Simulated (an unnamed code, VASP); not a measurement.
# Hf3Si2 in VASP and in the unnamed code

Contents of INCAR:

```
ALGO = Fast ; EDIFF = 1E-6
ENCUT = 520 ; GGA = PS
ISIF = 2 ; ISMEAR = 0
LASPH = True ; LCHARG = False
LREAL = False ; LWAVE = False
NBANDS = 49 ; NELM = 100
PREC = Accurate ; SIGMA = 0.15
```

Contents of KPOINTS:

```
k-points
0
Gamma
  6 6 12
```

File POSCAR:

```
Hf3Si2
1.0
    6.9764609887      0.0000000000      0.0000000000
    0.0000000000      6.9764609887      0.0000000000
    0.0000000000      0.0000000000      3.6070281186
Hf Si
6 4
Direct
    0.6738642686      0.8261357314      0.5000000000
    0.8261357314      0.3261357314      0.5000000000
    0.3261357314      0.1738642686      0.5000000000
    0.1738642686      0.6738642686      0.5000000000
    0.5000000000      0.5000000000      0.0000000000
    0.0000000000      0.0000000000      0.0000000000
    0.6238117757      0.1453126485      0.0000000000
    0.8761882243      0.6453126485      0.0000000000
    0.1238117757      0.3976890971      0.0000000000
    0.3761882243      0.8976890971      0.0000000000
```

Input for the unnamed code:

```yaml
crystal:
  lattice:
    - [6.9764609887, 0.0, 0.0]
    - [0.0, 6.9764609887, 0.0]
    - [0.0, 0.0, 3.6070281186]
  atoms:
    - { symbol: Hf, position: [0.6738642686, 0.8261357314, 0.5] }
    - { symbol: Hf, position: [0.8261357314, 0.3261357314, 0.5] }
    - { symbol: Hf, position: [0.3261357314, 0.1738642686, 0.5] }
    - { symbol: Hf, position: [0.1738642686, 0.6738642686, 0.5] }
    - { symbol: Hf, position: [0.5, 0.5, 0.0] }
    - { symbol: Hf, position: [0.0, 0.0, 0.0] }
    - { symbol: Si, position: [0.6238117757, 0.1453126485, 0.0] }
    - { symbol: Si, position: [0.8761882243, 0.6453126485, 0.0] }
    - { symbol: Si, position: [0.1238117757, 0.3976890971, 0.0] }
    - { symbol: Si, position: [0.3761882243, 0.8976890971, 0.0] }
basis:
  ecutwfc: 420
kpoints:
  mp_grid: { grid: [6, 6, 12] }
hamiltonian:
  xc: pbesol
scf:
  occupations: { method: gaussian, width: 0.15 }
output:
  forces: true
  stress: true
  eigenvalues: true
```

Change from the starting cell: all Si atoms moved +0.150 Å, as atom 7 along Cartesian [0 1 0].

Alike in both runs: task single point; functional PBEsol; k mesh 6 × 6 × 12; occupations gaussian, width 0.15 eV; no spin polarisation.

|  | VASP | unnamed code |
| --- | --- | --- |
| version | VASP 6.6.1 | unnamed code |
| potentials or method | VASP PAW PBE potentials, release 64 (Hf_pv, Si) | scalar-relativistic, plane waves, PAW |
| plane-wave cutoff (eV) | 520 | 420 |
| valence electrons in the cell | 76 | 172 |

```csv
,VASP,unnamed code,unnamed code less VASP
gap on the k mesh at the Fermi level (eV),none,none,-
pressure (GPa),1.1,1.1,0.00
"traceless stress, the component that is largest in VASP (GPa)",-0.84,-0.82,+0.022
rms of the force components (eV/Å),0.673,0.669,-0.0044
```

VASP's potentials were made for PBE, not for PBEsol. Atom by atom the forces differ by 0.005 eV/Å (rms over components). A gap of «none» marks a metal or a gap that the smearing closes. VASP's potentials hold 76 valence electrons a cell and the unnamed code's 172, so a difference there can come from the potentials and not from the codes.

Neither program's run includes spin-orbit coupling.

Time and hardware:

|  | VASP | unnamed code |
| --- | --- | --- |
| wall time | not given | 112 s |
| run on | 1 core | 2 threads |
| processor | Intel Xeon 8259CL | Arm Neoverse V2 |
| launch command | `mpirun -np 1 vasp_std > vasp.out` | `dft run input.yaml --threads 2 --pin off --max-ram 5120MiB --backend cpu --events-out ev --progress --plain --runs-dir out` |

Each run was timed once on a host shared with other jobs, which can slow it. A time includes anything else that the run computed. The unnamed code was a development build.
